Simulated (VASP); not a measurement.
Input of a VASP 6.6.1 run:

Contents of INCAR:

```
  PREC = Accurate
  ENCUT = 600
  EDIFF = 1E-6
  ISMEAR = 0
  SIGMA = 0.15
  LREAL = F
  LASPH = T
  NELM = 120
  ALGO = Normal
  ISIF = 2
  LWAVE = F
  LCHARG = T
  GGA = PE
  LELF = T
  LVHAR = T
  NBANDS = 35
  GGA_COMPAT = F
```

KPOINTS

```
regular mesh
0
Gamma
  5 5 5
```

Contents of POSCAR:

```
SrZr2O3
1.0
   -1.6803329058      1.6803329058      7.3366076681
    1.6803329058     -1.6803329058      7.3366076681
    1.6803329058      1.6803329058     -7.3366076681
Sr Zr O
1 2 3
Direct
    0.5000000000      0.5000000000      0.0000000000
    0.8203861907      0.8203861907      0.0000000000
    0.1796138093      0.1796138093      0.0000000000
    0.6654171560      0.6654171560      0.0000000000
    0.0000000000      0.0000000000      0.0000000000
    0.3345828440      0.3345828440      0.0000000000
```

Potentials or basis: VASP PAW PBE potentials, release 64 (Sr_sv, Zr_sv, O).

Run with:

```bash
$ cat potpaw_PBE.64/Sr_sv/POTCAR potpaw_PBE.64/Zr_sv/POTCAR potpaw_PBE.64/O/POTCAR > POTCAR
$ mpirun -np 1 vasp_std > vasp.out
```

Task: Predict the band gap on the k mesh.

Result: Zero (bands 26 and 27 overlap by 1.20 eV).

Task: Estimate the largest force.

Result: 0.042 eV/Å.

Task: Estimate the pressure.

Result: 0.2 GPa.

Forces on the atoms (eV/Å):
```
Sr   0.000  0.000  0.000
Zr   0.000  0.000 -0.014
Zr   0.000  0.000  0.014
O    0.000  0.000  0.042
O    0.000  0.000  0.000
O    0.000  0.000 -0.042
```

Caveat: the k points lie up to 0.38 Å⁻¹ apart, too coarse for converged energies and pressures of a metal.

The PBE single point behind this (6 atoms in its input) took 6.8 min (wall time) on one MPI rank of Intel Xeon 8481C. The host was shared with other jobs, which can slow a run.
